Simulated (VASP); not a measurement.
## Sc: single point with LDA

Sc:

```
Sc
1.0
     0.00000    2.26000    2.26000
     2.26000    0.00000    2.26000
     2.26000    2.26000    0.00000
Sc
1
Direct
  0.00000 0.00000 0.00000
```

This isn't the form of Sc at room conditions, which is hcp.

```
Program             : VASP 6.6.1
Task                : single point
Functional          : LDA
Potentials or basis : VASP PAW LDA potentials, release 64 (Sc_sv)
Cutoff              : 500 eV
k mesh              : 13 × 13 × 13
Occupations         : fermi-dirac, width 0.03 eV
Spin                : no spin polarisation
```

```json
{
  "Pressure": "-1.8 GPa",
  "Band gap on the k mesh": "zero (an odd number of electrons rules out a gap without spin polarisation)"
}
```

Levels at points of the mesh, in eV from the Fermi level:
```
           k point  band 3  band 4  band 5  band 6  band 7  band 8
(0.00, 0.00, 0.00)  -27.37  -27.37   -5.27    1.61    1.61    1.61
```

Wall time 20 s on 1 thread of Intel Xeon 8481C, with other jobs on the host, peak memory 0.14 GiB.
